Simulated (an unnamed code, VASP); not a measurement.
# Si2C3 in VASP and in the unnamed code

The input INCAR:

```
SYSTEM = Si2C3
  PREC = Accurate
  ENCUT = 600
  EDIFF = 1E-6
  ISMEAR = 0
  SIGMA = 0.1
  LREAL = .False.
  LASPH = .True.
  NELM = 60
  ALGO = Normal
  ISIF = 3
  LWAVE = .False.
  LCHARG = .False.
  GGA = PE
  IBRION = 2
  NSW = 90
  EDIFFG = -0.04
```

The input KPOINTS:

```
regular mesh
0
Gamma
  6 6 6
  0 0 0
```

Contents of POSCAR:

```
Si2C3
1.0
   -2.4377424200      2.4377424200      3.5041069500
    2.4377424200     -2.4377424200      3.5041069500
    2.4377424200      2.4377424200     -3.5041069500
Si C
2 3
Direct
    0.5000000000      0.0000000000      0.5000000000
    0.0000000000      0.5000000000      0.5000000000
    0.5000000000      0.5000000000      0.0000000000
    0.7752449800      0.7752449800      0.0000000000
    0.2247550200      0.2247550200      0.0000000000
```

Input for the unnamed code:

```yaml
crystal:
  lattice:
    - [-2.43774242, 2.43774242, 3.50410695]
    - [2.43774242, -2.43774242, 3.50410695]
    - [2.43774242, 2.43774242, -3.50410695]
  atoms:
    - { symbol: Si, position: [0.5, 0.0, 0.5] }
    - { symbol: Si, position: [0.0, 0.5, 0.5] }
    - { symbol: C, position: [0.5, 0.5, 0.0] }
    - { symbol: C, position: [0.77524498, 0.77524498, 0.0] }
    - { symbol: C, position: [0.22475502, 0.22475502, 0.0] }
basis:
  ecutwfc: 420
kpoints:
  mp_grid: { grid: [6, 6, 6] }
hamiltonian:
  xc: pbe
scf:
  occupations: { method: gaussian, width: 0.1 }
  lower_state_search: "off"
output:
  forces: true
  stress: true
  eigenvalues: true
relax:
  adjacent_minimum: "off"
  f_tol: 0.04
  max_steps: 70
  cell: { stress_tol: 0.4 }
```

Alike in both runs: task relaxation of cell and atoms; functional PBE; k mesh 6 × 6 × 6; occupations gaussian, width 0.1 eV; no spin polarisation.

```csv
,VASP,unnamed code
version,VASP 6.6.1,unnamed code
potentials or method,"VASP PAW PBE potentials, release 64 (Si, C), cutoff 600 eV","scalar-relativistic, plane waves, PAW"
valence electrons in the cell,20,20
```

VASP gave:

```
gap on the k mesh at the Fermi level, each at its own relaxed structure (eV)  : none
relaxed volume (Å³/atom)                                                      : 8.41
relaxed length of the cell vector where the two differ most in proportion (Å) : 3.917
```

Task: Estimate the unnamed code's values.

Result: gap on the k mesh at the Fermi level, each at its own relaxed structure (eV): none; relaxed volume (Å³/atom): 8.54; relaxed length of the cell vector where the two differ most in proportion (Å): 3.909.

A gap of «none» marks a metal or a gap that the smearing closes.

Noted on VASP's run: the volume moved by over 15 %.

Run times:

|  | VASP | unnamed code |
| --- | --- | --- |
| wall time | not given | 94 s |
| run on | 1 core | 1 thread |
| processor | Intel Xeon Platinum 8259CL (Skylake/Cascade Lake) | AMD EPYC (Zen 3) |
| launch command | `mpirun -np 1 vasp_std > vasp.out` | `dft run input.yaml --threads 1 --pin off --max-ram 2560MiB --backend cpu --events-out ev --progress --plain --runs-dir out` |

Each run was timed once on a shared host, so it is rough. The unnamed code's time covers its whole relaxation, of 20 steps. The unnamed code was a development build. These times show the scale of the cost.
